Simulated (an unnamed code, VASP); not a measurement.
## Two plane-wave programs on GdB

```xyz
2
Lattice="3.3032 0.0000 0.0000 0.0000 3.3032 0.0000 0.0000 0.0000 3.3032" Properties=species:S:1:pos:R:3 pbc="T T T"
Gd    0.0000    0.0000    0.0000
B     1.6516    1.6516    1.6516
```

Change from the starting cell: species swapped into the ErIn type (Pm-3m, No. 221).

Alike in both runs: task single point; functional PBE; k mesh 6 × 6 × 6; occupations gaussian, width 0.1 eV; collinear spin.

```csv
,VASP,unnamed code
version,VASP 6.6.1,unnamed code
potentials or method,"VASP PAW PBE potentials, release 64 (Gd, B)","scalar-relativistic, plane waves, PAW"
plane-wave cutoff (eV),520,420
valence electrons in the cell,21,21
```

The unnamed code gave:

```
gap on the k mesh at the Fermi level (eV)                     : none
pressure (GPa)                                                : -4.4
net moment per atom (μB)                                      : 3.47
size of the moment on the site where the two differ most (μB) : 6.93
```

**Question.** Which values does VASP return?

**Answer.** gap on the k mesh at the Fermi level (eV): none; pressure (GPa): -4.4; net moment per atom (μB): 3.47; size of the moment on the site where the two differ most (μB): 6.79.

Site moments also hang on the region over which each program counts them. A gap of «none» marks a metal or a gap that the smearing closes.

Neither program's run includes spin-orbit coupling.

How long it took:

- unnamed code: 5.7 s of wall time on 1 thread of an Intel Xeon at 2.5 GHz (Skylake/Cascade Lake), started by `dft run input.yaml --threads 1 --pin off --max-ram 2560MiB --backend cpu --events-out ev --progress --plain --runs-dir out`.

Each run was timed once on a host shared with other jobs, which can slow it. A run may also have computed things that aren't shown. The unnamed code was a development build.
